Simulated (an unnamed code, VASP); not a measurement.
GaP: VASP beside the unnamed code

```
Ga P
1.0
     1.86529    1.07693    6.68804
    -1.86529    1.07693    6.68804
     0.00000   -2.15386    6.68804
Ga P
2 2
Direct
  0.43537 0.43537 0.43537
  0.56463 0.56463 0.56463
  0.05739 0.05739 0.05739
  0.94261 0.94261 0.94261
```

Change from the starting cell: strain -0.040 along x and y, +0.040 along z, atoms carried along.

Alike in both runs: task single point; functional LDA; k mesh 12 × 12 × 12; occupations gaussian, width 0.05 eV; no spin polarisation.

|  | VASP | unnamed code |
| --- | --- | --- |
| version | VASP 6.6.1 | unnamed code |
| potentials or method | VASP PAW LDA potentials, release 64 (Ga_d, P) | scalar-relativistic, plane waves, PAW |
| plane-wave cutoff (eV) | 520 | 420 |
| valence electrons in the cell | 36 | 36 |

The unnamed code gave:

* gap on the k mesh at the Fermi level (eV): 0.29
* least direct gap on the mesh (eV): 0.57
* pressure (GPa): -1.7
* traceless stress, the component that is largest in VASP (GPa): -9.20
* rms of the force components (eV/Å): 0.287

Question: Which values does VASP return?

Answer: gap on the k mesh at the Fermi level (eV): 0.30; least direct gap on the mesh (eV): 0.59; pressure (GPa): -1.6; traceless stress, the component that is largest in VASP (GPa): -9.25; rms of the force components (eV/Å): 0.298.

LDA's correlation is that of Perdew and Zunger in VASP and of Perdew and Wang (1992) in the unnamed code. Atom by atom the forces differ by 0.012 eV/Å (rms over components).

Run times:

- unnamed code: 18 s of wall time on 1 thread of an Intel Xeon at 2.7 GHz, started by `dft run input.yaml --threads 1 --pin off --max-ram 2560MiB --backend cpu --events-out ev --progress --plain --runs-dir out`.

Each run was timed once on a shared host, so it is rough. A time includes anything else that the run computed. The unnamed code was a development build.
